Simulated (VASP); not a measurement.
# GaN (Cm) in VASP: further runs

GaN is run at these levels: PBEsol; tasks: single point.

Program: VASP 6.6.1. These are calculated values, not measurements. Logs are shortened: lines on timing, memory, paths and dates and some standing lists are left out, and cuts for length are marked.

### Step 1. The cell of the first run

The structure is monoclinic, space group Cm (No. 8). Conventional cell: a = 5.520 Å, b = 3.187 Å, c = 3.187 Å, α = 90.00°, β = 125.26°, γ = 90.00°. Within 2.0 Å of Ga (site symmetry m) lie 1 N at 1.54 Å. N (site symmetry m) has 1 Ga at 1.54 Å within 2.0 Å.

### Step 2. Single point, PBEsol (atom 1 (Ga) moved by (-0.300, -0.300) A along [1 1 0] and z)

INCAR reads:

```
ALGO     = Normal         # electronic algorithm
EDIFF    = 1E-6           # SCF threshold, eV
ENCUT    = 520            # plane-wave cutoff, eV
GGA      = PS             # functional
ISIF     = 2              # what is computed and relaxed
ISMEAR   = 0              # smearing method
LASPH    = T              # aspherical terms in the spheres
LCHARG   = T              # write CHGCAR
LELF     = T              # ELF
LREAL    = F              # projectors in reciprocal space
LVHAR    = T            
LWAVE    = F              # write WAVECAR
NBANDS   = 16             # bands
NELM     = 80             # most SCF steps
PREC     = Accurate       # precision mode
SIGMA    = 0.05           # smearing width, eV
```

KPOINTS reads:

```
k-points
0
Gamma
  10 10 10
```

POSCAR reads:

```
GaN
1.0
    0.0000000000      2.2535006075      2.2535006075
    2.2535006075      0.0000000000      2.2535006075
    2.2535006075      2.2535006075      0.0000000000
Ga N
1 1
Direct
   -0.0665631061     -0.0665631061     -0.0275713413
    0.7500000000      0.7500000000      0.7500000000
```

Potentials or basis: VASP PAW PBE potentials, release 64 (Ga_d, N).

On the command line:

```sh
cat potpaw_PBE.64/Ga_d/POTCAR potpaw_PBE.64/N/POTCAR > POTCAR
mpirun -np 1 vasp_std > vasp.out
```

OUTCAR:

```text
EDIFF = 1E-6
   ENCUT = 520
   GGA = PS
   ISIF = 2
   ISMEAR = 0
   LASPH = T
   LREAL = F
   NELM = 80
   PREC = Accurate

 ion  position               nearest neighbor table
   1  0.933  0.933  0.972-   2 1.54   2 2.07   2 2.16   2 2.16
   2  0.750  0.750  0.750-   1 1.54   1 2.07   1 2.16   1 2.16

  LATTYP: Found a face centered cubic cell.
 ALAT       =     4.5070012150

  Lattice vectors:

 A1 = (   0.0000000000,   2.2535006075,   2.2535006075)
 A2 = (   2.2535006075,   0.0000000000,   2.2535006075)
 A3 = (   2.2535006075,   2.2535006075,   0.0000000000)

Analysis of symmetry for initial positions (statically):
=====================================================================
 Subroutine PRICEL returns:
 Original cell was already a primitive cell.

 Routine SETGRP: Setting up the symmetry group for a
 face centered cubic supercell.

 Subroutine GETGRP returns: Found  2 space group operations
 (whereof  2 operations were pure point group operations)
 out of a pool of 48 trial point group operations.

The static configuration has the point symmetry C_1h.

Analysis of symmetry for dynamics (positions and initial velocities):
=====================================================================
 Subroutine PRICEL returns:
 Original cell was already a primitive cell.

 Routine SETGRP: Setting up the symmetry group for a
 face centered cubic supercell.

 Subroutine GETGRP returns: Found  2 space group operations
 (whereof  2 operations were pure point group operations)
 out of a pool of 48 trial point group operations.

The dynamic configuration has the point symmetry C_1h.

 Subroutine INISYM returns: Found  2 space group operations
 (whereof  2 operations are pure point group operations),
 and found     1 'primitive' translations

----------------------------------------------------------------------------------------

                                     Primitive cell

  volume of cell :      22.8877

  direct lattice vectors                    reciprocal lattice vectors
     0.000000000  2.253500607  2.253500607    -0.221877020  0.221877020  0.221877020
     2.253500607  0.000000000  2.253500607     0.221877020 -0.221877020  0.221877020
     2.253500607  2.253500607  0.000000000     0.221877020  0.221877020 -0.221877020

  length of vectors
     3.186931122  3.186931122  3.186931122     0.384302272  0.384302272  0.384302272

  position of ions in fractional coordinates (direct lattice)
     0.933436894  0.933436894  0.972428659
     0.750000000  0.750000000  0.750000000

  ion indices of the primitive-cell ions
   primitive index   ion index
                 1           1
                 2           2

----------------------------------------------------------------------------------------

 KPOINTS: k-points

Automatic generation of k-mesh.
 Grid dimensions read from file:
 generate k-points for:   10   10   10

 Generating k-lattice:

  Cartesian coordinates                     Fractional coordinates (reciprocal lattice)
    -0.022187702  0.022187702  0.022187702     0.100000000  0.000000000  0.000000000
     0.022187702 -0.022187702  0.022187702     0.000000000  0.100000000  0.000000000
     0.022187702  0.022187702 -0.022187702     0.000000000  0.000000000  0.100000000

  Length of vectors
     0.038430227  0.038430227  0.038430227

  Shift w.r.t. Gamma in fractional coordinates (k-lattice)
     0.000000000  0.000000000  0.000000000

 Subroutine IBZKPT returns following result:
 ===========================================

 Found    282 irreducible k-points:

 Following reciprocal coordinates:
            Coordinates               Weight
  0.000000  0.000000  0.000000      1.000000
  0.100000  0.000000  0.000000      4.000000
  0.000000  0.000000  0.100000      2.000000
  0.100000  0.100000  0.100000      2.000000
  0.200000  0.000000  0.000000      4.000000
  0.000000  0.000000  0.200000      2.000000
[... 16 lines left out ...]
  0.200000  0.100000  0.200000      4.000000
  0.100000 -0.100000 -0.100000      4.000000
 [... further k-points ...]
   k-points           NKPTS =    282   k-points in BZ     NKDIM =    282   number of bands    NBANDS=     16
   number of dos      NEDOS =    301   number of ions     NIONS =      2
   total plane-waves  NPLWV =  13824
   dimension x,y,z NGX =    24 NGY =   24 NGZ =   24
   dimension x,y,z NGXF=    48 NGYF=   48 NGZF=   48
   ions per type =               1   1
   NGX,Y,Z   is equivalent  to a cutoff of  12.52, 12.52, 12.52 a.u.
   NGXF,Y,Z  is equivalent  to a cutoff of  25.04, 25.04, 25.04 a.u.
 SYSTEM =  unknown system
   PREC   = accura    normal or accurate (medium, high low for compatibility)
   ISTART =      0    job   : 0-new  1-cont  2-samecut
   ICHARG =      2    charge: 1-file 2-atom 10-const
   ISPIN  =      1    spin polarized calculation?
   LNONCOLLINEAR =      F non collinear calculations
   LSORBIT =      F    spin-orbit coupling
   LASPH  =      T    aspherical Exc in radial PAW
   ENCUT  =  520.0 eV  38.22 Ry    6.18 a.u.   5.93  5.93  5.93*2*pi/ulx,y,z
   NELM   =     80;   NELMIN=  2; NELMDL= -5     # of ELM steps
   EDIFF  = 0.1E-05   stopping-criterion for ELM
   LREAL  =      F    real-space projection
   EDIFFG = 0.1E-04   stopping-criterion for IOM
   NSW    =      0    number of steps for IOM
   IBRION =     -1    ionic relax: 0-MD 1-quasi-New 2-CG
   NFREE  =      0    steps in history (QN), initial steepest desc. (CG)
   ISIF   =      2    stress and relaxation
   ISYM   =      2    0-nonsym 1-usesym 2-fastsym
   POTIM  = 0.5000    time-step for ionic-motion
   TEBEG  =    0.0;   TEEND  =   0.0 temperature during run
   PSTRESS=    0.0 pullay stress
   NELECT =      18.0000    total number of electrons
   NUPDOWN=      -1.0000    fix difference up-down
   EMIN   =  10.00;   EMAX   =-10.00  energy-range for DOS
   EFERMI =   0.00;   METHOD = LEGACY
   ISMEAR =     0;   SIGMA  =   0.05  broadening in eV -4-tet -1-fermi 0-gaus
   EFERMI_NEDOS =   21; number of points for ismear=-14 and -15
   IALGO  =     38    algorithm
   IMIX   =      4    mixing-type and parameters
     AMIX     =   0.40;   BMIX     =  1.00
     AMIX_MAG =   1.60;   BMIX_MAG =  1.00
  volume/ion in A,a.u.               =      11.44        77.23
  Fermi-wavevector in a.u.,A,eV,Ry     =   1.511117  2.855596 31.068543  2.283473
  Thomas-Fermi vector in A             =   2.621216
   LORBIT       =      0    0 simple, 1 ext, 2 COOP (PROOUT), +10 PAW based schemes
   GGA     = PS    functional components
   LHFCALC =     F    Hartree Fock is set to
   AEXX    =    0.0000 exact exchange contribution
   IVDW    =     0    specifies the selected vdW correction
   LEPSILON=     F    determine dielectric tensor
   LRPA    =     F    only Hartree local field effects (RPA)
 non-spin polarized calculation
 Gauss-broadening in eV      SIGMA  =   0.05
  energy-cutoff  :      520.00
  volume of cell :       22.89
 maximum number of plane-waves:       636
   NGX = 11   NGY = 11   NGZ = 11

 number of electron      18.0000003 magnetization

 Free energy of the ion-electron system (eV)
  ---------------------------------------------------
  ext. energy  EPLUGINS =         0.00000000
  ---------------------------------------------------
  free energy    TOTEN  =       -10.95883994 eV

  energy without entropy =      -10.95883994  energy(sigma->0) =      -10.95883994

 E-fermi :   5.6805     XC(G=0): -11.8689

 val. band max:        5.4654033860   @ k =   0.0000   0.0000   0.0000
 cond. band min:       6.8563225313   @ k =   0.0000   0.0000   0.0000
 fundamental gap:      1.3909191453
 Fermi energy:         5.6805026873

 k-point     1 :       0.0000    0.0000    0.0000
  band No.  band energies     occupation
      1     -11.8180      2.00000
      2      -8.6588      2.00000
      3      -8.6145      2.00000
      4      -8.3783      2.00000
      5      -8.3649      2.00000
      6      -8.3604      2.00000
[... 8 lines left out ...]
     15      23.0330      0.00000
     16      23.4629      0.00000

 k-point     2 :       0.1000    0.0000    0.0000
  band No.  band energies     occupation
      1     -11.7426      2.00000
      2      -8.6622      2.00000
      3      -8.6192      2.00000
      4      -8.3843      2.00000
      5      -8.3644      2.00000
      6      -8.2575      2.00000
[... 8 lines left out ...]
     15      22.5150      0.00000
     16      22.8723      0.00000

 k-point     3 :       0.0000    0.0000    0.1000
  band No.  band energies     occupation
      1     -11.7332      2.00000
      2      -8.6670      2.00000
      3      -8.6145      2.00000
      4      -8.3853      2.00000
      5      -8.3608      2.00000
      6      -8.2663      2.00000
[... 8 lines left out ...]
     15      22.2836      0.00000
     16      22.8518      0.00000

 k-point     4 :       0.1000    0.1000    0.1000
  band No.  band energies     occupation
      1     -11.7129      2.00000
      2      -8.6329      2.00000
      3      -8.5914      2.00000
      4      -8.3782      2.00000
      5      -8.3717      2.00000
      6      -8.3143      2.00000
[... 8 lines left out ...]
     15      22.0621      0.00000
     16      22.5425      0.00000

 k-point     5 :       0.2000    0.0000    0.0000
  band No.  band energies     occupation
      1     -11.5506      2.00000
      2      -8.6669      2.00000
      3      -8.6266      2.00000
      4      -8.3899      2.00000
      5      -8.3486      2.00000
      6      -7.9716      2.00000
[... 8 lines left out ...]
     15      22.1074      0.00000
     16      22.2651      0.00000

 k-point     6 :       0.0000    0.0000    0.2000
  band No.  band energies     occupation
      1     -11.5147      2.00000
      2      -8.6745      2.00000
      3      -8.6193      2.00000
      4      -8.3933      2.00000
      5      -8.3453      2.00000
      6      -7.9950      2.00000
[... 8 lines left out ...]
     15      22.0409      0.00000
     16      22.0877      0.00000

 k-point     7 :       0.2000    0.2000    0.2000
  band No.  band energies     occupation
      1     -11.4410      2.00000
      2      -8.5625      2.00000
      3      -8.5329      2.00000
      4      -8.3902      2.00000
      5      -8.3865      2.00000
      6      -8.1244      2.00000
[... 8 lines left out ...]
     15      21.0313      0.00000
     16      21.4708      0.00000

 k-point     8 :       0.3000    0.0000    0.0000
  band No.  band energies     occupation
      1     -11.3293      2.00000
      2      -8.6690      2.00000
      3      -8.6362      2.00000
      4      -8.3906      2.00000
      5      -8.3215      2.00000
      6      -7.4908      2.00000
[... 8 lines left out ...]
     15      22.7962      0.00000
     16      23.1901      0.00000

 k-point     9 :       0.0000    0.0000    0.3000
  band No.  band energies     occupation
      1     -11.2579      2.00000
      2      -8.6701      2.00000
      3      -8.6329      2.00000
      4      -8.3973      2.00000
      5      -8.3180      2.00000
      6      -7.5350      2.00000
[... 8 lines left out ...]
     15      22.7473      0.00000
     16      23.0154      0.00000
[... 172 lines left out ...]
 k-point    19 :       0.2000    0.1000    0.0000
  band No.  band energies     occupation
      1     -11.5540      2.00000
      2      -8.6720      2.00000
      3      -8.5746      2.00000
      4      -8.4024      2.00000
      5      -8.3515      2.00000
      6      -8.0306      2.00000
[... 8 lines left out ...]
     15      22.9438      0.00000
     16      23.9519      0.00000

 k-point    20 :       0.0000    0.2000    0.1000
  band No.  band energies     occupation
      1     -11.5444      2.00000
      2      -8.6614      2.00000
      3      -8.5924      2.00000
      4      -8.4057      2.00000
      5      -8.3566      2.00000
      6      -8.0258      2.00000
[... 8 lines left out ...]
     15      23.0187      0.00000
     16      23.9835      0.00000

 k-point    21 :       0.1000    0.0000    0.2000
  band No.  band energies     occupation
      1     -11.5188      2.00000
      2      -8.6626      2.00000
      3      -8.5905      2.00000
      4      -8.4034      2.00000
      5      -8.3550      2.00000
      6      -8.0471      2.00000
[... 8 lines left out ...]
     15      23.0271      0.00000
     16      23.7904      0.00000

 k-point    22 :       0.1000    0.1000   -0.1000
  band No.  band energies     occupation
      1     -11.5586      2.00000
      2      -8.7037      2.00000
      3      -8.5876      2.00000
      4      -8.4148      2.00000
      5      -8.3362      2.00000
      6      -8.0046      2.00000
[... 8 lines left out ...]
     15      23.5026      0.00000
     16      23.9291      0.00000

 k-point    23 :       0.2000    0.1000    0.2000
  band No.  band energies     occupation
      1     -11.4822      2.00000
      2      -8.6072      2.00000
      3      -8.5442      2.00000
      4      -8.4106      2.00000
      5      -8.3686      2.00000
      6      -8.1129      2.00000
[... 8 lines left out ...]
     15      22.8684      0.00000
     16      23.6782      0.00000

 k-point    24 :       0.1000   -0.1000   -0.1000
  band No.  band energies     occupation
      1     -11.5593      2.00000
      2      -8.6916      2.00000
      3      -8.6058      2.00000
      4      -8.4155      2.00000
      5      -8.3406      2.00000
      6      -7.9972      2.00000
[... 8 lines left out ...]
     15      23.3577      0.00000
     16      24.1267      0.00000

 [... further k-points ...]
[... 5 lines left out ...]
  --------------------------------------------------------------------------------------
  -------------------------------------------------------------------------------------
  Total        5.0968340      5.0968340      3.7543519      6.2497538      5.7853730      5.7853682
  in kB      356.7861918    356.7861918    262.8103874    437.4923437    404.9849790    404.9846423
  external PRESSURE =     325.4609236 kB  Pullay stress =       0.0000000 kB

 VOLUME and BASIS-vectors are now :
 -----------------------------------------------------------------------------
  energy-cutoff  :      520.00
  volume of cell :       22.89
      direct lattice vectors                 reciprocal lattice vectors
     0.000000000  2.253500607  2.253500607    -0.221877020  0.221877020  0.221877020
     2.253500607  0.000000000  2.253500607     0.221877020 -0.221877020  0.221877020
     2.253500607  2.253500607  0.000000000     0.221877020  0.221877020 -0.221877020

 POSITION                                       TOTAL-FORCE (eV/Angst)
 -----------------------------------------------------------------------------------
      4.29487      4.29487      4.20700         8.500330      8.500330      7.980448
      3.38025      3.38025      3.38025        -8.500330     -8.500330     -7.980448
 -----------------------------------------------------------------------------------
    total drift:                                0.000326      0.000326      0.000289

  FREE ENERGIE OF THE ION-ELECTRON SYSTEM (eV)
  ---------------------------------------------------
  free  energy   TOTEN  =       -10.9588399450 eV

  energy  without entropy=      -10.9588399450  energy(sigma->0) =      -10.95883994
```

Run time: 29 s. Hardware: 1 thread of Intel Xeon 6975P-C (Granite Rapids), shared host; peak memory 0.21 GiB.

Results:

* Free energy: -10.9588 eV
* Pressure: 32.5 GPa
* Largest force: 14.429 eV/Å
* Band gap on the k mesh: 1.39 eV, direct

Forces on the atoms (eV/Å):
```
Ga   8.500  8.500  7.980
N   -8.500 -8.500 -7.980
```

Stress tensor (GPa, compression positive):
```
35.68 43.75 40.50
43.75 35.68 40.50
40.50 40.50 26.28
```

Levels at points of the mesh, in eV from the valence-band top:
```csv
k point,band 7,band 8,band 9,band 10,band 11,band 12
"(0.00, 0.00, 0.00)",-1.40,-0.03,0.00,1.39,9.68,9.86
"(0.50, 0.00, 0.00)",-6.90,-2.04,-0.36,3.70,7.92,8.20
"(0.00, 0.00, 0.50)",-7.17,-1.92,-0.33,3.73,8.02,8.11
"(0.50, 0.50, 0.50)",-8.42,-1.59,-1.27,5.00,8.19,10.27
"(0.50, 0.50, 0.00)",-6.40,-2.95,-2.86,2.48,6.07,10.68
"(0.00, 0.50, 0.50)",-6.55,-2.95,-2.60,2.41,5.83,10.70
```

Caveat: the cell differs from its parent crystal (atom 1 (Ga) moved by (-0.300, -0.300) A along [1 1 0] and z); the PAW data sets were made with another functional, which shifts forces and pressure a little.

### Step 3. Single point, PBEsol (atom 1 (Ga) moved by (-0.300, -0.150) A along [1 1 0] and z)

INCAR reads:

```
ALGO = Normal ; EDIFF = 1E-7
ENCUT = 520 ; GGA = PS
ISIF = 2 ; ISMEAR = 0
LASPH = T ; LCHARG = F
LREAL = F ; LWAVE = F
NBANDS = 16 ; NELM = 100
PREC = Accurate ; SIGMA = 0.05
```

KPOINTS is that of step 2.

POSCAR: that of step 2 with these lines changed.

```diff
@@ -8,3 +8,3 @@
 Direct
-   -0.0665631061     -0.0665631061     -0.0275713413
+   -0.0332815530     -0.0332815530     -0.0608528943
     0.7500000000      0.7500000000      0.7500000000
```

Potentials or basis: VASP PAW PBE potentials, release 64 (Ga_d, N).

On the command line:

```sh
cat potpaw_PBE.64/Ga_d/POTCAR potpaw_PBE.64/N/POTCAR > POTCAR
mpirun -np 1 vasp_std > vasp.out
```

Wall time 32 s (1 thread of Intel Xeon 6975P-C (Granite Rapids), shared host); peak memory 0.21 GiB.

It converged, with:

```yaml
Free_energy: -11.9585 eV
Pressure: 17.3 GPa
Largest_force: 9.079 eV/Å
Band_gap_on_the_k_mesh: 1.40 eV, direct
```

Forces in eV/Å, atoms in the order of the input:
```
Ga   5.216  5.216  5.293
N   -5.216 -5.216 -5.293
```

Stress tensor (GPa, compression positive):
```
15.85 24.98 26.39
24.98 15.85 26.39
26.39 26.39 20.13
```

Levels at points of the mesh, in eV from the valence-band top:
```csv
k point,band 5,band 6,band 7,band 8,band 9,band 10,band 11,band 12,band 13,band 14
"(0.00, 0.00, 0.00)",-13.65,-13.64,-1.20,-0.02,0.00,1.40,9.69,9.79,11.30,16.71
"(0.50, 0.00, 0.00)",-13.58,-12.09,-7.12,-1.94,-0.45,3.90,8.10,8.42,11.72,14.61
"(0.00, 0.00, 0.50)",-13.58,-12.08,-6.92,-1.95,-0.50,3.86,8.10,8.39,11.48,14.68
"(0.50, 0.50, 0.50)",-13.56,-12.08,-8.32,-1.48,-1.23,4.85,8.27,10.25,10.76,14.69
"(0.50, 0.50, 0.00)",-13.55,-11.72,-6.57,-2.95,-2.71,2.59,5.93,10.92,13.17,14.60
"(0.00, 0.50, 0.50)",-13.56,-11.66,-6.49,-2.94,-2.86,2.63,6.05,10.91,13.10,14.57
```

Caveat: the cell differs from its parent crystal (atom 1 (Ga) moved by (-0.300, -0.150) A along [1 1 0] and z); the PAW data sets were made with another functional, which shifts forces and pressure a little.

[end of part 1 of 2]
